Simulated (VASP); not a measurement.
**BaO: single point with LDA**

Crystal: BaO.

```xyz
2
Lattice="0.0000 2.7682 2.7682 2.7682 0.0000 2.7682 2.7682 2.7682 0.0000" Properties=species:S:1:pos:R:3 pbc="T T T"
Ba    0.0000    0.0000    0.0000
O     2.7682    2.7682    2.7682
```

```
Program             : VASP 6.6.1
Task                : single point
Functional          : LDA
Potentials or basis : VASP PAW LDA potentials, release 64 (Ba_sv, O)
Cutoff              : 600 eV
k mesh              : 8 × 8 × 8
Occupations         : fermi-dirac, width 0.05 eV
Spin                : no spin polarisation
```

| Quantity | Value |
| --- | --- |
| Pressure | -2.5 GPa |
| Band gap on the k mesh | 1.82 eV |

Levels at points of the mesh, in eV from the valence-band top:
```csv
k point,band 4,band 5,band 6,band 7,band 8,band 9,band 10,band 11,band 12,band 13
"(0.00, 0.00, 0.00)",-10.26,-10.26,-0.37,-0.37,-0.37,3.33,4.60,4.60,4.60,6.92
"(0.50, 0.00, 0.00)",-10.38,-10.38,-2.09,-1.52,-1.52,4.83,7.13,7.13,7.97,10.56
"(0.50, 0.50, 0.00)",-10.86,-10.86,-0.17,-0.17,0.00,1.82,5.95,8.93,9.17,9.82
```

Run time: 7.6 s on 1 thread of Intel(R) Xeon(R) 6975P-C (Granite Rapids), on a shared host, peak memory 0.16 GiB.

Caveat: spin-orbit coupling is left out, which moves the levels of the heavy elements. A hybrid or GW would open this gap; LDA tends to underestimate it.
